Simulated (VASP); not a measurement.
# Ag (Fm-3m) in VASP: notebook, part 2 of 3

VASP 6.6.1. The steps go on from the part before.

## 3. Single point, PBE

This run uses another cell than the first one, of 17.95 Å³/atom, 1.240 times its volume.

INCAR reads:

```
PREC = Accurate
ENCUT = 520
EDIFF = 1E-6
ISMEAR = 0
SIGMA = 0.1
LREAL = False
LASPH = True
NELM = 60
ALGO = Normal
ISIF = 2
LWAVE = False
LCHARG = False
GGA = PE
NBANDS = 12
```

KPOINTS reads:

```
Automatic mesh
0
Gamma
  8 8 8
```

POSCAR reads:

```
Ag
1.0
    0.0000000000      2.0781799427      2.0781799427
    2.0781799427      0.0000000000      2.0781799427
    2.0781799427      2.0781799427      0.0000000000
Ag
1
Direct
    0.0000000000      0.0000000000      0.0000000000
```

Potentials or basis: VASP PAW PBE potentials, release 64 (Ag).

On the command line:

```
$ cat potpaw_PBE.64/Ag/POTCAR > POTCAR
$ mpirun -np 1 vasp_std > vasp.out
```

OUTCAR:

```text
PREC = Accurate
   ENCUT = 520
   EDIFF = 1E-6
   ISMEAR = 0
   LREAL = False
   LASPH = True
   NELM = 60
   ISIF = 2
   GGA = PE

 ion  position               nearest neighbor table
   1  0.000  0.000  0.000-

  LATTYP: Found a face centered cubic cell.
 ALAT       =     4.1563598854

  Lattice vectors:

 A1 = (   0.0000000000,   2.0781799427,   2.0781799427)
 A2 = (   2.0781799427,   0.0000000000,   2.0781799427)
 A3 = (   2.0781799427,   2.0781799427,   0.0000000000)

Analysis of symmetry for initial positions (statically):
=====================================================================
 Subroutine PRICEL returns:
 Original cell was already a primitive cell.

 Routine SETGRP: Setting up the symmetry group for a
 face centered cubic supercell.

 Subroutine GETGRP returns: Found 48 space group operations
 (whereof 48 operations were pure point group operations)
 out of a pool of 48 trial point group operations.

The static configuration has the point symmetry O_h .

Analysis of symmetry for dynamics (positions and initial velocities):
=====================================================================
 Subroutine PRICEL returns:
 Original cell was already a primitive cell.

 Routine SETGRP: Setting up the symmetry group for a
 face centered cubic supercell.

 Subroutine GETGRP returns: Found 48 space group operations
 (whereof 48 operations were pure point group operations)
 out of a pool of 48 trial point group operations.

The dynamic configuration has the point symmetry O_h .

 Subroutine INISYM returns: Found 48 space group operations
 (whereof 48 operations are pure point group operations),
 and found     1 'primitive' translations

----------------------------------------------------------------------------------------

                                     Primitive cell

  volume of cell :      17.9506

  direct lattice vectors                    reciprocal lattice vectors
     0.000000000  2.078179943  2.078179943    -0.240595143  0.240595143  0.240595143
     2.078179943  0.000000000  2.078179943     0.240595143 -0.240595143  0.240595143
     2.078179943  2.078179943  0.000000000     0.240595143  0.240595143 -0.240595143

  length of vectors
     2.938990260  2.938990260  2.938990260     0.416723011  0.416723011  0.416723011

  position of ions in fractional coordinates (direct lattice)
     0.000000000  0.000000000  0.000000000

  ion indices of the primitive-cell ions
   primitive index   ion index
                 1           1

----------------------------------------------------------------------------------------

 KPOINTS: Automatic mesh

Automatic generation of k-mesh.
 Grid dimensions read from file:
 generate k-points for:    8    8    8

 Generating k-lattice:

  Cartesian coordinates                     Fractional coordinates (reciprocal lattice)
    -0.030074393  0.030074393  0.030074393     0.125000000  0.000000000  0.000000000
     0.030074393 -0.030074393  0.030074393     0.000000000  0.125000000  0.000000000
     0.030074393  0.030074393 -0.030074393     0.000000000  0.000000000  0.125000000

  Length of vectors
     0.052090376  0.052090376  0.052090376

  Shift w.r.t. Gamma in fractional coordinates (k-lattice)
     0.000000000  0.000000000  0.000000000

 Subroutine IBZKPT returns following result:
 ===========================================

 Found     29 irreducible k-points:

 Following reciprocal coordinates:
            Coordinates               Weight
  0.000000  0.000000  0.000000      1.000000
  0.125000  0.000000  0.000000      8.000000
  0.250000  0.000000  0.000000      8.000000
  0.375000  0.000000  0.000000      8.000000
  0.500000  0.000000  0.000000      4.000000
  0.125000  0.125000  0.000000      6.000000
[... 16 lines left out ...]
  0.500000  0.250000  0.125000     48.000000
 -0.375000  0.250000  0.125000     24.000000
 [... further k-points ...]
   k-points           NKPTS =     29   k-points in BZ     NKDIM =     29   number of bands    NBANDS=     12
   number of dos      NEDOS =    301   number of ions     NIONS =      1
   total plane-waves  NPLWV =  13824
   dimension x,y,z NGX =    24 NGY =   24 NGZ =   24
   dimension x,y,z NGXF=    48 NGYF=   48 NGZF=   48
   ions per type =               1
   NGX,Y,Z   is equivalent  to a cutoff of  13.58, 13.58, 13.58 a.u.
   NGXF,Y,Z  is equivalent  to a cutoff of  27.15, 27.15, 27.15 a.u.
 SYSTEM =  unknown system
   PREC   = accura    normal or accurate (medium, high low for compatibility)
   ISTART =      0    job   : 0-new  1-cont  2-samecut
   ICHARG =      2    charge: 1-file 2-atom 10-const
   ISPIN  =      1    spin polarized calculation?
   LNONCOLLINEAR =      F non collinear calculations
   LSORBIT =      F    spin-orbit coupling
   LASPH  =      T    aspherical Exc in radial PAW
   ENCUT  =  520.0 eV  38.22 Ry    6.18 a.u.   5.46  5.46  5.46*2*pi/ulx,y,z
   NELM   =     60;   NELMIN=  2; NELMDL= -5     # of ELM steps
   EDIFF  = 0.1E-05   stopping-criterion for ELM
   LREAL  =      F    real-space projection
   EDIFFG = 0.1E-04   stopping-criterion for IOM
   NSW    =      0    number of steps for IOM
   IBRION =     -1    ionic relax: 0-MD 1-quasi-New 2-CG
   NFREE  =      0    steps in history (QN), initial steepest desc. (CG)
   ISIF   =      2    stress and relaxation
   ISYM   =      2    0-nonsym 1-usesym 2-fastsym
   POTIM  = 0.5000    time-step for ionic-motion
   TEBEG  =    0.0;   TEEND  =   0.0 temperature during run
   PSTRESS=    0.0 pullay stress
   NELECT =      11.0000    total number of electrons
   NUPDOWN=      -1.0000    fix difference up-down
   EMIN   =  10.00;   EMAX   =-10.00  energy-range for DOS
   EFERMI =   0.00;   METHOD = LEGACY
   ISMEAR =     0;   SIGMA  =   0.10  broadening in eV -4-tet -1-fermi 0-gaus
   EFERMI_NEDOS =   21; number of points for ismear=-14 and -15
   IALGO  =     38    algorithm
   IMIX   =      4    mixing-type and parameters
     AMIX     =   0.40;   BMIX     =  1.00
     AMIX_MAG =   1.60;   BMIX_MAG =  1.00
  volume/ion in A,a.u.               =      17.95       121.14
  Fermi-wavevector in a.u.,A,eV,Ry     =   1.390526  2.627714 26.307732  1.933564
  Thomas-Fermi vector in A             =   2.514453
   LORBIT       =      0    0 simple, 1 ext, 2 COOP (PROOUT), +10 PAW based schemes
   GGA     = PE    functional components
   LHFCALC =     F    Hartree Fock is set to
   AEXX    =    0.0000 exact exchange contribution
   IVDW    =     0    specifies the selected vdW correction
   LEPSILON=     F    determine dielectric tensor
   LRPA    =     F    only Hartree local field effects (RPA)
 non-spin polarized calculation
 Gauss-broadening in eV      SIGMA  =   0.10
  energy-cutoff  :      520.00
  volume of cell :       17.95
 maximum number of plane-waves:       531
 NGX is ok and might be reduce to    24
   NGX = 11   NGY = 11   NGZ = 11

 number of electron      11.0000000 magnetization

 Free energy of the ion-electron system (eV)
  ---------------------------------------------------
  ext. energy  EPLUGINS =         0.00000000
  ---------------------------------------------------
  free energy    TOTEN  =        -2.69159373 eV

  energy without entropy =       -2.68851136  energy(sigma->0) =       -2.69005254

 E-fermi :   7.5236     XC(G=0): -11.9035

 val. band max:        7.4762040508   @ k =   0.5000   0.0000   0.0000
 cond. band min:       7.9361358354   @ k =   0.5000   0.3750   0.1250
 fundamental gap:      0.4599317846
 Fermi energy:         7.5236210101

 k-point     1 :       0.0000    0.0000    0.0000
  band No.  band energies     occupation
      1       0.3389      2.00000
      2       3.1172      2.00000
      3       3.1172      2.00000
      4       3.1172      2.00000
      5       4.0612      2.00000
      6       4.0612      2.00000
      7      23.6404      0.00000
      8      26.9136      0.00000
      9      26.9136      0.00000
     10      26.9136      0.00000
     11      31.5978      0.00000
     12      32.4263      0.00000

 k-point     2 :       0.1250    0.0000    0.0000
  band No.  band energies     occupation
      1       0.7910      2.00000
      2       3.0396      2.00000
      3       3.2257      2.00000
      4       3.2257      2.00000
      5       4.0310      2.00000
      6       4.0310      2.00000
      7      22.9596      0.00000
      8      24.6121      0.00000
      9      26.9941      0.00000
     10      26.9941      0.00000
     11      30.5762      0.00000
     12      31.9042      0.00000
[... 316 lines left out ...]
 k-point    24 :      -0.3750    0.2500    0.1250
  band No.  band energies     occupation
      1       2.2719      2.00000
      2       2.7140      2.00000
      3       3.5339      2.00000
      4       3.6716      2.00000
      5       4.7208      2.00000
      6       9.9793      0.00000
      7      11.4413      0.00000
      8      19.7064      0.00000
      9      19.9658      0.00000
     10      25.8142      0.00000
     11      30.3503      0.00000
     12      34.4143      0.00000

 [... further k-points ...]
[... 5 lines left out ...]
  --------------------------------------------------------------------------------------
  -------------------------------------------------------------------------------------
  Total       -0.0143979     -0.0143979     -0.0143979     -0.0000000      0.0000000     -0.0000000
  in kB       -1.2850763     -1.2850763     -1.2850763     -0.0000000      0.0000000     -0.0000000
  external PRESSURE =      -1.2850763 kB  Pullay stress =       0.0000000 kB

 VOLUME and BASIS-vectors are now :
 -----------------------------------------------------------------------------
  energy-cutoff  :      520.00
  volume of cell :       17.95
      direct lattice vectors                 reciprocal lattice vectors
     0.000000000  2.078179943  2.078179943    -0.240595143  0.240595143  0.240595143
     2.078179943  0.000000000  2.078179943     0.240595143 -0.240595143  0.240595143
     2.078179943  2.078179943  0.000000000     0.240595143  0.240595143 -0.240595143

 POSITION                                       TOTAL-FORCE (eV/Angst)
 -----------------------------------------------------------------------------------
      0.00000      0.00000      0.00000         0.000000      0.000000     -0.000000
 -----------------------------------------------------------------------------------
    total drift:                               -0.000000      0.000000     -0.000000

  FREE ENERGIE OF THE ION-ELECTRON SYSTEM (eV)
  ---------------------------------------------------
  free  energy   TOTEN  =        -2.6915937250 eV

  energy  without entropy=       -2.6885113554  energy(sigma->0) =       -2.69005254
```

OSZICAR:

```text
N       E                     dE             d eps       ncg     rms          rms(c)
DAV:   1     0.500618394581E+02    0.50062E+02   -0.54761E+03   720   0.821E+02
DAV:   2    -0.222403535691E+01   -0.52286E+02   -0.48823E+02   776   0.187E+02
DAV:   3    -0.292532617077E+01   -0.70129E+00   -0.70097E+00   824   0.238E+01
DAV:   4    -0.292704606741E+01   -0.17199E-02   -0.17198E-02   796   0.121E+00
DAV:   5    -0.292705815495E+01   -0.12088E-04   -0.12087E-04   844   0.976E-02    0.461E+00
DAV:   6    -0.270033219291E+01    0.22673E+00   -0.92345E-01   748   0.850E+00    0.306E+00
DAV:   7    -0.269399334472E+01    0.63388E-02   -0.75978E-03   804   0.835E-01    0.176E+00
DAV:   8    -0.269158220784E+01    0.24111E-02   -0.67010E-04   748   0.205E-01    0.856E-02
DAV:   9    -0.269158819081E+01   -0.59830E-05   -0.74774E-06   828   0.208E-02    0.256E-02
DAV:  10    -0.269159418665E+01   -0.59958E-05   -0.38990E-06   764   0.190E-02    0.633E-03
DAV:  11    -0.269159372505E+01    0.46160E-06   -0.34468E-08   424   0.132E-03
   1 F= -.26915937E+01 E0= -.26900525E+01  d E =-.308237E-02
```

Wall time 4.3 s (1 thread of AMD EPYC 9R45 (Zen 5), shared host); peak memory 0.11 GiB.

Results:

```yaml
Free_energy: -2.6916 eV
Pressure: -0.1 GPa
```

Levels at points of the mesh, in eV from the Fermi level:
```csv
k point,band 2,band 3,band 4,band 5,band 6,band 7,band 8,band 9,band 10,band 11
"(0.00, 0.00, 0.00)",-4.41,-4.41,-4.41,-3.46,-3.46,16.12,19.39,19.39,19.39,24.07
"(0.50, 0.00, 0.00)",-4.42,-4.42,-2.74,-2.74,-0.05,3.54,15.34,17.56,17.56,22.34
"(0.50, 0.50, 0.00)",-5.78,-2.77,-2.55,-2.55,1.87,6.57,10.62,10.62,16.80,16.81
```

## 4. Relaxation of cell and atoms, PBE

INCAR reads:

```
SYSTEM = Ag
PREC     = Accurate       ! precision mode
ENCUT    = 600            ! plane-wave cutoff, eV
EDIFF    = 1E-7           ! SCF threshold, eV
ISMEAR   = 0              ! smearing method
SIGMA    = 0.1            ! smearing width, eV
LREAL    = .FALSE.        ! projectors in reciprocal space
LASPH    = .TRUE.         ! aspherical terms in the spheres
NELM     = 60             ! most SCF steps
ALGO     = Fast           ! electronic algorithm
ISIF     = 3              ! what is computed and relaxed
LWAVE    = .FALSE.        ! write WAVECAR
LCHARG   = .FALSE.        ! write CHGCAR
GGA      = PE             ! functional
IBRION   = 2              ! ionic algorithm
NSW      = 80             ! ionic steps
EDIFFG   = -0.05          ! ionic threshold
```

KPOINTS reads:

```
regular mesh
0
G
  8 8 8
  0 0 0
```

POSCAR reads:

```
Ag
1.0
    0.0000000000      1.9341602429      1.9341602429
    1.9341602429      0.0000000000      1.9341602429
    1.9341602429      1.9341602429      0.0000000000
Ag
1
Direct
    0.0000000000      0.0000000000      0.0000000000
```

On the command line:

```
$ cat potpaw_PBE.64/Ag/POTCAR > POTCAR
$ mpirun -np 1 vasp_std > vasp.out
```

It took 13 s on 1 thread of AMD EPYC 9R45 (Zen 5), shared host; peak memory 0.11 GiB.

The run converged. Its results:

```yaml
Free_energy: -2.6887 eV
Relaxed_volume: 18.02 Å³/atom
Relaxed_cell: a = 2.943 Å, b = 2.943 Å, c = 2.943 Å, α = 60.00°, β = 60.00°, γ = 60.00°
Space_group_after_relaxing_to_0.05_Å: Fm-3m (No. 225)
Energy_gained_by_relaxing: 299.4 meV/atom
Ionic_steps: 3
Pressure_after_relaxing: -0.3 GPa
```

Step by step:
| step | energy change (eV) | largest force (eV/Å) | pressure (GPa) | volume (Å³) |
| --- | --- | --- | --- | --- |
| 1 | 0.0000 | 0.0000 | 35.45 | 14.47 |
| 2 | -0.1246 | 0.0000 | -10.23 | 22.27 |
| 3 | -0.2994 | 0.0000 | -0.34 | 18.02 |

Final structure:
```cif
data_structure
_symmetry_space_group_name_H-M 'P 1'
_symmetry_Int_Tables_number 1
_cell_length_a 2.9428
_cell_length_b 2.9428
_cell_length_c 2.9428
_cell_angle_alpha 60.000
_cell_angle_beta 60.000
_cell_angle_gamma 60.000
_cell_volume 18.02
loop_
_atom_site_label
_atom_site_type_symbol
_atom_site_fract_x
_atom_site_fract_y
_atom_site_fract_z
_atom_site_occupancy
Ag1 Ag 0.00000 0.00000 0.00000 1
```

Levels at points of the mesh, in eV from the Fermi level:
| k point | band 4 | band 5 | band 6 | band 7 | band 8 | band 9 |
| --- | --- | --- | --- | --- | --- | --- |
| (0.00, 0.00, 0.00) | -4.39 | -3.46 | -3.46 | 16.11 | 19.36 | 19.36 |
| (0.50, 0.00, 0.00) | -2.73 | -2.73 | -0.04 | 3.52 | 15.33 | 17.52 |
| (0.50, 0.50, 0.00) | -2.54 | -2.54 | 1.87 | 6.54 | 10.60 | 10.60 |

Caveat: the volume moved by over 15 % at a fixed basis, so the end points are rough.

[end of part 2 of 3]
